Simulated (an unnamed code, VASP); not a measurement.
Given: the input of a run of VASP 6.6.1 on TaC.

File INCAR:

```
PREC = Accurate
ENCUT = 600
EDIFF = 1E-7
ISMEAR = -1
SIGMA = 0.05
LREAL = False
LASPH = True
NELM = 120
ALGO = Normal
ISIF = 3
LWAVE = False
LCHARG = False
GGA = PS
IVDW = 13
IBRION = 2
NSW = 80
EDIFFG = -0.02
GGA_COMPAT = False
NELMIN = 4
```

Contents of KPOINTS:

```
Automatic mesh
0
Gamma
  10 10 10
```

POSCAR

```
TaC
1.0
    0.0000000000      2.2230000000      2.2230000000
    2.2230000000      0.0000000000      2.2230000000
    2.2230000000      2.2230000000      0.0000000000
Ta C
1 1
Direct
    0.0000000000      0.0000000000      0.0000000000
    0.5000000000      0.5000000000      0.5000000000
```

Potentials or basis: VASP PAW PBE potentials, release 64 (Ta_pv, C).

Run with:

```console
$ cat potpaw_PBE.64/Ta_pv/POTCAR potpaw_PBE.64/C/POTCAR > POTCAR
$ mpirun -np 1 vasp_std > vasp.out
```

Problem. Set up the same calculation for the unnamed code. Potentials there: all-electron LAPW, scalar-relativistic.

Solution. As run (the cutoff follows the program's own potentials):

Contents of input.yaml:

```yaml
crystal:
  lattice:
    - [0.0, 2.223, 2.223]
    - [2.223, 0.0, 2.223]
    - [2.223, 2.223, 0.0]
  atoms:
    - { symbol: Ta, position: [0.0, 0.0, 0.0] }
    - { symbol: C, position: [0.5, 0.5, 0.5] }
kpoints:
  mp_grid: { grid: [10, 10, 10] }
scf:
  occupations: { method: fermi_dirac, width: 0.05 }
hamiltonian:
  xc: pbesol
  dispersion: d4
  pseudopotentials: { kind: all_electron, lapw: { basis_error: 0.001 } }
output:
  forces: true
  stress: true
relax:
  f_tol: 0.02
  max_steps: 60
  cell: {}
```

Potentials or basis: all-electron LAPW, scalar-relativistic.

Command:

```console
$ dft run input.yaml --threads 1 --pin off --max-ram 3072MiB --backend cpu --events-out ev --progress --plain --runs-dir out
```

Both were run:

|  | VASP | unnamed code | unnamed code less VASP |
| --- | --- | --- | --- |
| relaxed volume (Å³/atom) | 10.88 | 10.85 | -0.030 |
| relaxed cell length with the largest relative difference (Å) | 3.134 | 3.131 | -0.0029 |

VASP's potentials were made for PBE, not for PBEsol. The unnamed code ran all-electron here, and VASP with PAW potentials.

Spin-orbit coupling is off throughout.

How long it took:

- unnamed code: 33 s of wall time on 1 thread of an Arm Neoverse V1, started by `dft run input.yaml --threads 1 --pin off --max-ram 3072MiB --backend cpu --events-out ev --progress --plain --runs-dir out`.

Each time is that of a single run on a host shared with other jobs, which can slow it. The unnamed code's time covers its whole relaxation, of 4 steps. The unnamed code was a development build. These times show the scale of the cost.
